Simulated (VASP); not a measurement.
# Al in VASP: single point with PBE+D3(BJ)

Aim: the single point of Al with PBE+D3(BJ).

Everything below comes from runs of VASP 6.6.1. Logs are shortened: lines on timing, memory, paths and dates and some standing lists are left out, and cuts for length are marked.

**1. The cell of the first run**

The cell holds a slab with vacuum, 4 atoms: a = 3.003 Å, b = 3.003 Å, c = 26.004 Å, α = 90.00°, β = 90.00°, γ = 90.00°.

**2. Single point, PBE+D3(BJ)**

INCAR reads:

```
SYSTEM = Al
PREC     = Accurate       ! precision mode
ENCUT    = 400            ! plane-wave cutoff, eV
EDIFF    = 1E-6           ! SCF threshold, eV
ISMEAR   = 1              ! smearing method
SIGMA    = 0.1            ! smearing width, eV
LREAL    = .False.        ! projectors in reciprocal space
LASPH    = .True.         ! aspherical terms in the spheres
NELM     = 120            ! most SCF steps
ALGO     = Normal         ! electronic algorithm
ISIF     = 2              ! what is computed and relaxed
LWAVE    = .False.        ! write WAVECAR
LCHARG   = .False.        ! write CHGCAR
LDIPOL   = .True.       
IDIPOL   = 3            
DIPOL    = 0.5 0.5 0.664
GGA      = PE             ! functional
IVDW     = 12             ! dispersion correction
NBANDS   = 14             ! bands
GGA_COMPAT= .False.      
NELMDL   = -8
```

KPOINTS reads:

```
regular mesh
0
Gamma
  12 12 1
  0 0 0
```

POSCAR reads:

```
Al
1.0
    3.0028735209      0.0000000000      0.0000000000
    0.0000000000      3.0028735209      0.0000000000
    0.0000000000      0.0000000000     26.0044829957
Al
4
Direct
    0.0000000000      0.0000000000      0.5522015824
    0.5000000000      0.5000000000      0.6262077684
    0.0000000000      0.0000000000      0.7005915882
    0.5000000000      0.5000000000      0.7760673018
```

Potentials or basis: VASP PAW PBE potentials, release 64 (Al).

Launch:

```
cat potpaw_PBE.64/Al/POTCAR > POTCAR
mpirun -np 1 vasp_std > vasp.out
```

OUTCAR:

```text
SYSTEM = Al
   PREC = Accurate
   ENCUT = 400
   EDIFF = 1E-6
   ISMEAR = 1
   LREAL = .False.
   LASPH = .True.
   NELM = 120
   ISIF = 2
   GGA = PE
   IVDW = 12
   NELMDL = -8
 IVDW          = 12

 ion  position               nearest neighbor table
   1  0.000  0.000  0.552-   2 2.87   2 2.87   2 2.87   2 2.87
   2  0.500  0.500  0.626-   1 2.87   1 2.87   1 2.87   1 2.87   3 2.87   3 2.87   3 2.87   3 2.87

   3  0.000  0.000  0.701-   2 2.87   2 2.87   2 2.87   2 2.87   4 2.89   4 2.89   4 2.89   4 2.89

   4  0.500  0.500  0.776-   3 2.89   3 2.89   3 2.89   3 2.89

  LATTYP: Found a simple tetragonal cell.
 ALAT       =     3.0028735209
 C/A-ratio  =     8.6598662297

  Lattice vectors:

 A1 = (   3.0028735209,   0.0000000000,   0.0000000000)
 A2 = (   0.0000000000,   3.0028735209,   0.0000000000)
 A3 = (   0.0000000000,   0.0000000000,  26.0044829957)

Analysis of symmetry for initial positions (statically):
=====================================================================
 Subroutine PRICEL returns:
 Original cell was already a primitive cell.

 Routine SETGRP: Setting up the symmetry group for a
 simple tetragonal supercell.

 Subroutine GETGRP returns: Found  8 space group operations
 (whereof  8 operations were pure point group operations)
 out of a pool of 16 trial point group operations.

The static configuration has the point symmetry C_4v.

Analysis of symmetry for dynamics (positions and initial velocities):
=====================================================================
 Subroutine PRICEL returns:
 Original cell was already a primitive cell.

 Routine SETGRP: Setting up the symmetry group for a
 simple tetragonal supercell.

 Subroutine GETGRP returns: Found  8 space group operations
 (whereof  8 operations were pure point group operations)
 out of a pool of 16 trial point group operations.

The dynamic configuration has the point symmetry C_4v.

 Subroutine INISYM returns: Found  8 space group operations
 (whereof  8 operations are pure point group operations),
 and found     1 'primitive' translations

----------------------------------------------------------------------------------------

                                     Primitive cell

  volume of cell :     234.4889

  direct lattice vectors                    reciprocal lattice vectors
[... 109 lines left out ...]
   IMIX   =      4    mixing-type and parameters
     AMIX     =   0.40;   BMIX     =  1.00
     AMIX_MAG =   1.60;   BMIX_MAG =  1.00
  volume/ion in A,a.u.               =      58.62       395.60
  Fermi-wavevector in a.u.,A,eV,Ry     =   0.607801  1.148577  5.026286  0.369422
  Thomas-Fermi vector in A             =   1.662396
   LORBIT       =      0    0 simple, 1 ext, 2 COOP (PROOUT), +10 PAW based schemes
   GGA     = PE    functional components
   LHFCALC =     F    Hartree Fock is set to
   AEXX    =    0.0000 exact exchange contribution
   IVDW    =    12    specifies the selected vdW correction
   LEPSILON=     F    determine dielectric tensor
   LRPA    =     F    only Hartree local field effects (RPA)
 non-spin polarized calculation
 Methfessel and Paxton  Order N= 1 SIGMA  =   0.10
  energy-cutoff  :      400.00
  volume of cell :      234.49
 maximum number of plane-waves:      4316
 NGX is ok and might be reduce to    20

 dipolmoment           0.000000      0.000000      0.000777 electrons x Angstroem

 number of electron      12.0000001 magnetization

 dipolmoment           0.000000      0.000000     -0.000399 electrons x Angstroem

 Free energy of the ion-electron system (eV)
  ---------------------------------------------------
  ext. energy  EPLUGINS =         0.00000000
  ---------------------------------------------------
  free energy    TOTEN  =       -13.74617725 eV

  energy without entropy =      -13.74423584  energy(sigma->0) =      -13.74553011

 E-fermi :  -0.7872     XC(G=0):  -3.7642

 val. band max:       -0.7929192437   @ k =   0.2500   0.1667   0.0000
 cond. band min:      -0.7734286234   @ k =   0.5000   0.4167   0.0000
 fundamental gap:      0.0194906202
 Fermi energy:        -0.7871666263

 k-point     1 :       0.0000    0.0000    0.0000
  band No.  band energies     occupation
      1     -11.0858      2.00000
      2      -9.6031      2.00000
      3      -7.3183      2.00000
      4      -4.3992      2.00000
      5      -2.0842      2.00000
      6       1.3926      0.00000
      7       2.9616      0.00000
      8       3.6775      0.00000
      9       3.7818      0.00000
     10       3.8960      0.00000
     11       3.8960      0.00000
     12       4.2310      0.00000
     13       5.0008      0.00000
     14       5.0766      0.00000
[... 377 lines left out ...]
      1      -6.4986      2.00000
      2      -5.0592      2.00000
      3      -3.9179      2.00000
      4      -2.8497      2.00000
      5      -2.4925      2.00000
      6      -1.1108      2.00005
      7      -0.4659     -0.00005
      8       0.1461     -0.00000
      9       0.2845     -0.00000
     10       1.4124      0.00000
     11       1.9413      0.00000
     12       2.5233      0.00000
     13       2.8057      0.00000
     14       2.8682      0.00000

 [... further k-points ...]

------------------------ aborting loop because EDIFF is reached ----------------------------------------

 vacuum level on the upper side and lower side of the slab       (xc-potential included)        -0.170        -0.163

 Edisp (eV)   -0.89037

 E8    (eV) :    -0.4149

  FORCE on cell =-STRESS in cart. coord.  units (eV):
  Direction    XX          YY          ZZ          XY          YZ          ZX
  --------------------------------------------------------------------------------------
  -------------------------------------------------------------------------------------
  Total      -4.66992    -4.66992    -0.08309     0.00000     0.00000    -0.00000
  in kB     -31.90789   -31.90789    -0.56772     0.00000     0.00000    -0.00000
  external pressure =      -21.46 kB  Pullay stress =        0.00 kB

 VOLUME and BASIS-vectors are now :
 -----------------------------------------------------------------------------
  energy-cutoff  :      400.00
  volume of cell :      234.49
      direct lattice vectors                 reciprocal lattice vectors
     3.002873521  0.000000000  0.000000000     0.333014359  0.000000000  0.000000000
     0.000000000  3.002873521  0.000000000     0.000000000  0.333014359  0.000000000
     0.000000000  0.000000000 26.004482996     0.000000000  0.000000000  0.038454908

 POSITION                                       TOTAL-FORCE (eV/Angst)
 -----------------------------------------------------------------------------------
      0.00000      0.00000     14.35972         0.000000     -0.000000     -0.068275
      1.50144      1.50144     16.28421        -0.000000      0.000000      0.162045
      0.00000      0.00000     18.21852        -0.000000     -0.000000     -0.082868
      1.50144      1.50144     20.18123        -0.000000     -0.000000     -0.010902
 -----------------------------------------------------------------------------------
    total drift:                               -0.000000     -0.000000     -0.000019

  FREE ENERGIE OF THE ION-ELECTRON SYSTEM (eV)
  ---------------------------------------------------
  free  energy   TOTEN  =       -14.6365424466 eV

  energy  without entropy=      -14.6346010271  energy(sigma->0) =      -14.63589531

 vacuum level on the upper side and lower side of the slab         3.458         3.466
```

Run time: 96 s. Hardware: 1 thread of Intel Xeon (Emerald Rapids), shared host; peak memory 0.27 GiB.

What came out:

| Item | Value |
| --- | --- |
| Free energy | -14.6365 eV |
| Largest force | 0.162 eV/Å |
| Band gap on the k mesh | zero (bands 6 and 7 overlap by 3.01 eV) |
| Dispersion energy per atom | -0.223 eV |

Forces on the atoms (eV/Å):
```
Al   0.000  0.000 -0.068
Al   0.000  0.000  0.162
Al   0.000  0.000 -0.083
Al   0.000  0.000 -0.011
```
